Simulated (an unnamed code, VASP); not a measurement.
# GePbS2: VASP beside the unnamed code

File INCAR:

```
SYSTEM = GePbS2
  PREC = Accurate
  ENCUT = 520
  EDIFF = 1E-6
  ISMEAR = -1
  SIGMA = 0.02
  LREAL = .False.
  LASPH = .True.
  NELM = 100
  ALGO = Normal
  ISIF = 2
  LWAVE = .False.
  LCHARG = .True.
  GGA = PE
  LELF = .True.
  LVHAR = .True.
  NBANDS = 28
```

The input KPOINTS:

```
Automatic mesh
0
Gamma
  8 8 8
  0 0 0
```

Contents of POSCAR:

```
GePbS2
1.0
    1.9102758368      1.1028982686      6.8986870895
   -1.9102758368      1.1028982686      6.8986870895
    0.0000000000     -2.2057965372      6.8986870895
Ge Pb S
1 1 2
Direct
    1.0000000000      0.0000000000      0.0000000000
    0.5000000000      0.5000000000      0.5000000000
    0.2598521957      0.2598521957      0.2598521957
    0.7401478043      0.7401478043      0.7401478043
```

Input for the unnamed code:

```yaml
crystal:
  lattice:
    - [1.9102758368, 1.1028982686, 6.8986870895]
    - [-1.9102758368, 1.1028982686, 6.8986870895]
    - [0.0, -2.2057965372, 6.8986870895]
  atoms:
    - { symbol: Ge, position: [1.0, 0.0, 0.0] }
    - { symbol: Pb, position: [0.5, 0.5, 0.5] }
    - { symbol: S, position: [0.2598521957, 0.2598521957, 0.2598521957] }
    - { symbol: S, position: [0.7401478043, 0.7401478043, 0.7401478043] }
kpoints:
  mp_grid: { grid: [8, 8, 8] }
  band_path:
    path:
      - [0.0, 0.0, 0.0]
      - [0.5, 0.5, 0.5]
      - [0.8129872195, 0.1870127805, 0.5]
      - [0.5, -0.1870127805, 0.1870127805]
      - [0.5, 0.0, 0.0]
      - [0.3435063903, -0.3435063903, 0.0]
      - [0.6564936097, 0.0, 0.3435063903]
      - [0.5, 0.0, 0.5]
      - [-0.048584, 0.401449, 0.451742]
    npoints: 1
hamiltonian:
  xc: pbe
scf:
  occupations: { method: fermi_dirac, width: 0.02 }
  n_extra_bands: 5
output:
  forces: true
  stress: true
  eigenvalues: true
```

Change from the starting cell: epitaxial_xy strain -4.7%.

Alike in both runs: task single point; functional PBE; k mesh 8 × 8 × 8; occupations fermi-dirac, width 0.02 eV; no spin polarisation.

|  | VASP | unnamed code |
| --- | --- | --- |
| version | VASP 6.6.1 | unnamed code |
| potentials or method | VASP PAW PBE potentials, release 64 (Ge_d, Pb_d, S) | plane waves, PAW |
| plane-wave cutoff (eV) | 520 | 420 |
| valence electrons in the cell | 40 | 40 |

|  | VASP | unnamed code | unnamed code less VASP |
| --- | --- | --- | --- |
| pressure (GPa) | 4.3 | 4.3 | +0.05 |
| traceless stress, the component that is largest in VASP (GPa) | -2.99 | -2.98 | +0.008 |
| rms of the force components (eV/Å) | 0.005 | 0.007 | +0.0015 |

Atom by atom the forces differ by 0.002 eV/Å (rms over components).

Spin-orbit coupling is off throughout.

Time and hardware:

- unnamed code: 2.6 s of wall time on 4 threads of an Arm Neoverse V1, started by `dft run input.yaml --threads 4 --pin off --max-ram 3686MiB --backend cpu --events-out ev --progress --plain --runs-dir out`.

Each time is that of a single run on a host shared with other jobs, which can slow it. A run may also have computed things that aren't shown. The unnamed code was a development build.
